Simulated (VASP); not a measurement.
# Er4Se (P4/mmm) in VASP: single point with PBE

Aim: the single point of Er4Se with PBE.

Program: VASP 6.6.1. These are calculated values, not measurements. Logs are shortened: lines on timing, memory, paths and dates and some standing lists are left out, and cuts for length are marked.

### 1 The cell of the first run

Symmetry: P4/mmm, No. 123, tetragonal system. Conventional cell: a = 3.504 Å, b = 3.504 Å, c = 11.823 Å, α = 90.00°, β = 90.00°, γ = 90.00°. Er (site symmetry 4mm) has 9 Er at 3.41 to 3.50 Å and 1 Se at 4.20 Å within 4.5 Å. Er (site symmetry 4mm) has 4 Se at 3.04 Å and 9 Er at 3.48 to 3.53 Å within 4.0 Å. Within 4.0 Å of Se (site symmetry 4/mmm) lie 8 Er at 3.04 Å and 4 Se at 3.50 Å.

### 2 Single point, PBE

POSCAR

```
Er4Se
1.0
    3.5039436073      0.0000000000      0.0000000000
    0.0000000000      3.5039436073      0.0000000000
    0.0000000000      0.0000000000     11.8230440838
Er Se
4 1
Direct
    0.5000000000      0.5000000000      0.6443839780
    0.5000000000      0.5000000000      0.3556160220
    0.0000000000      0.0000000000      0.1491728989
    0.0000000000      0.0000000000      0.8508271011
    0.5000000000      0.5000000000      0.0000000000
```

INCAR.step1

```
  PREC = Accurate
  ENCUT = 400
  EDIFF = 1E-6
  ISMEAR = 0
  SIGMA = 0.1
  LREAL = F
  LASPH = T
  NELM = 200
  ALGO = Normal
  ISIF = 2
  LWAVE = F
  LCHARG = T
  LMAXMIX = 6
  GGA = PE
  NBANDS = 29
  GGA_COMPAT = F
  NEDOS = 2001
  LORBIT = 11
```

KPOINTS.step1

```
Automatic mesh
0
Gamma
  10 10 4
```

INCAR.step2

```
  PREC = Accurate
  ENCUT = 400
  EDIFF = 1E-6
  ISMEAR = -5
  SIGMA = 0.1
  LREAL = F
  LASPH = T
  NELM = 200
  ALGO = Normal
  ISIF = 2
  LWAVE = F
  LCHARG = F
  LMAXMIX = 6
  GGA = PE
  LORBIT = 11
  NBANDS = 29
  NEDOS = 1001
  ICHARG = 11
  GGA_COMPAT = F
```

KPOINTS.step2

```
Automatic mesh
0
Gamma
  15 15 6
```

Potentials or basis: VASP PAW PBE potentials, release 64 (Er_3, Se), 4f in core.

Run with:

```sh
cat potpaw_PBE.64/Er_3/POTCAR potpaw_PBE.64/Se/POTCAR > POTCAR
cp INCAR.step1 INCAR
cp KPOINTS.step1 KPOINTS
mpirun -np 1 vasp_std > vasp.out
cp INCAR.step2 INCAR
cp KPOINTS.step2 KPOINTS
mpirun -np 1 vasp_std > vasp.out
```

OUTCAR:

```text
PREC = Accurate
   ENCUT = 400
   EDIFF = 1E-6
   ISMEAR = -5
   LREAL = F
   LASPH = T
   NELM = 200
   ISIF = 2
   GGA = PE
   LORBIT = 11
   ICHARG = 11

 ion  position               nearest neighbor table
   1  0.500  0.500  0.644-   2 3.41   4 3.48   4 3.48   4 3.48   4 3.48
   2  0.500  0.500  0.356-   1 3.41   3 3.48   3 3.48   3 3.48   3 3.48
   3  0.000  0.000  0.149-   5 3.04   5 3.04   5 3.04   5 3.04   2 3.48   2 3.48   2 3.48   2 3.48
                             4 3.53
   4  0.000  0.000  0.851-   5 3.04   5 3.04   5 3.04   5 3.04   1 3.48   1 3.48   1 3.48   1 3.48
                             3 3.53
   5  0.500  0.500  0.000-   3 3.04   4 3.04   3 3.04   4 3.04   3 3.04   4 3.04   3 3.04   4 3.04

  LATTYP: Found a simple tetragonal cell.
 ALAT       =     3.5039436073
 C/A-ratio  =     3.3742107205

  Lattice vectors:

 A1 = (   3.5039436073,   0.0000000000,   0.0000000000)
 A2 = (   0.0000000000,   3.5039436073,   0.0000000000)
 A3 = (   0.0000000000,   0.0000000000,  11.8230440838)

Analysis of symmetry for initial positions (statically):
=====================================================================
 Subroutine PRICEL returns:
 Original cell was already a primitive cell.

 Routine SETGRP: Setting up the symmetry group for a
 simple tetragonal supercell.

 Subroutine GETGRP returns: Found 16 space group operations
 (whereof 16 operations were pure point group operations)
 out of a pool of 16 trial point group operations.

The static configuration has the point symmetry D_4h.

Analysis of symmetry for dynamics (positions and initial velocities):
=====================================================================
 Subroutine PRICEL returns:
 Original cell was already a primitive cell.

 Routine SETGRP: Setting up the symmetry group for a
 simple tetragonal supercell.

 Subroutine GETGRP returns: Found 16 space group operations
 (whereof 16 operations were pure point group operations)
 out of a pool of 16 trial point group operations.

The dynamic configuration has the point symmetry D_4h.

 Subroutine INISYM returns: Found 16 space group operations
 (whereof 16 operations are pure point group operations),
 and found     1 'primitive' translations

----------------------------------------------------------------------------------------

                                     Primitive cell

  volume of cell :     145.1589

[... 107 lines left out ...]
   NELECT =      42.0000    total number of electrons
   NUPDOWN=      -1.0000    fix difference up-down
   EMIN   =  10.00;   EMAX   =-10.00  energy-range for DOS
   EFERMI =   0.00;   METHOD = LEGACY
   ISMEAR =    -5;   SIGMA  =   0.10  broadening in eV -4-tet -1-fermi 0-gaus
   EFERMI_NEDOS =   21; number of points for ismear=-14 and -15
   IALGO  =     38    algorithm
   IMIX   =      4    mixing-type and parameters
     AMIX     =   0.40;   BMIX     =  1.00
     AMIX_MAG =   1.60;   BMIX_MAG =  1.00
  volume/ion in A,a.u.               =      29.03       195.92
  Fermi-wavevector in a.u.,A,eV,Ry     =   1.082788  2.046173 15.951876  1.172430
  Thomas-Fermi vector in A             =   2.218838
   LORBIT       =     11    0 simple, 1 ext, 2 COOP (PROOUT), +10 PAW based schemes
   GGA     = PE    functional components
   LHFCALC =     F    Hartree Fock is set to
   AEXX    =    0.0000 exact exchange contribution
   IVDW    =     0    specifies the selected vdW correction
   LEPSILON=     F    determine dielectric tensor
   LRPA    =     F    only Hartree local field effects (RPA)
 non-spin polarized calculation
 Fermi weights with tetrahedron method with Bloechl corrections
  energy-cutoff  :      400.00
  volume of cell :      145.16
 maximum number of plane-waves:      2658
 NGX is ok and might be reduce to    24

 number of electron      41.9999991 magnetization

 Free energy of the ion-electron system (eV)
  ---------------------------------------------------
  ext. energy  EPLUGINS =         0.00000000
  ---------------------------------------------------
  free energy    TOTEN  =       -23.52079450 eV

  energy without entropy =      -23.52079450  energy(sigma->0) =      -23.52079450

 E-fermi :   3.4112     XC(G=0):  -9.8123

 val. band max:        3.4463071013   @ k =   0.2667   0.2667   0.3333
 cond. band min:       3.3766751978   @ k =   0.4667   0.4000   0.0000
 fundamental gap:     -0.0696319035
 Fermi energy:         3.4111973378

 k-point     1 :       0.0000    0.0000    0.0000
  band No.  band energies     occupation
      1     -21.7444      2.00000
      2     -21.5503      2.00000
      3     -21.4646      2.00000
      4     -21.3688      2.00000
      5     -21.3688      2.00000
      6     -21.3508      2.00000
[... 757 lines left out ...]
     28       5.4475      0.00000
     29       5.8006      0.00000

 [... further k-points ...]

------------------------ aborting loop because EDIFF is reached ----------------------------------------

  FORCE on cell =-STRESS in cart. coord.  units (eV):
  Direction    XX          YY          ZZ          XY          YZ          ZX
  --------------------------------------------------------------------------------------
  -------------------------------------------------------------------------------------
  Total        0.4681823      0.4681823      0.3990112      0.0000000      0.0000000     -0.0000000
  in kB        5.1675191      5.1675191      4.4040487      0.0000000      0.0000000     -0.0000000
  external PRESSURE =       4.9130290 kB  Pullay stress =       0.0000000 kB

 VOLUME and BASIS-vectors are now :
 -----------------------------------------------------------------------------
  energy-cutoff  :      400.00
  volume of cell :      145.16
      direct lattice vectors                 reciprocal lattice vectors
     3.503943607  0.000000000  0.000000000     0.285392721  0.000000000  0.000000000
     0.000000000  3.503943607  0.000000000     0.000000000  0.285392721  0.000000000
     0.000000000  0.000000000 11.823044084     0.000000000  0.000000000  0.084580586

 POSITION                                       TOTAL-FORCE (eV/Angst)
 -----------------------------------------------------------------------------------
      1.75197      1.75197      7.61858         0.000000     -0.000000     -0.039812
      1.75197      1.75197      4.20446         0.000000     -0.000000      0.039812
      0.00000      0.00000      1.76368         0.000000      0.000000      0.001338
      0.00000      0.00000     10.05937        -0.000000      0.000000     -0.001338
      1.75197      1.75197      0.00000         0.000000     -0.000000      0.000000
 -----------------------------------------------------------------------------------
    total drift:                                0.000000     -0.000000     -0.000000

  FREE ENERGIE OF THE ION-ELECTRON SYSTEM (eV)
  ---------------------------------------------------
  free  energy   TOTEN  =       -23.5207944970 eV

  energy  without entropy=      -23.5207944970  energy(sigma->0) =      -23.52079450

 total charge

# of ion       s       p       d       tot
------------------------------------------
    1        0.508   6.483   0.977   7.968
    2        0.508   6.483   0.977   7.968
    3        0.461   6.590   1.133   8.184
    4        0.461   6.590   1.133   8.184
    5        1.445   2.414   0.039   3.898
--------------------------------------------------
tot          3.383  28.560   4.258  36.201
```

OUTCAR.step1:

```text
PREC = Accurate
   ENCUT = 400
   EDIFF = 1E-6
   ISMEAR = 0
   LREAL = F
   LASPH = T
   NELM = 200
   ISIF = 2
[... 1008 lines left out ...]

  FREE ENERGIE OF THE ION-ELECTRON SYSTEM (eV)
  ---------------------------------------------------
  free  energy   TOTEN  =       -23.5383116713 eV

  energy  without entropy=      -23.5063638341  energy(sigma->0) =      -23.52233775

 total charge

# of ion       s       p       d       tot
------------------------------------------
    1        0.508   6.481   0.979   7.967
    2        0.508   6.481   0.979   7.967
    3        0.460   6.591   1.134   8.185
    4        0.460   6.591   1.134   8.185
    5        1.445   2.413   0.039   3.898
--------------------------------------------------
tot          3.381  28.556   4.266  36.202
```

Run time: 7.7 min. Hardware: 1 thread of Intel Xeon 6975P-C (Granite Rapids), shared host; peak memory 0.46 GiB.

Results:

```yaml
Valence_electrons_inside_the_program's_atomic_spheres: Er 7.97, 8.18 (each value once); Se 3.90
```

Caveat: spin-orbit coupling is left out, which moves the levels of the heavy elements; the 4f electrons are frozen in the core, so they carry no moment and show no levels; the run has no spin polarisation.
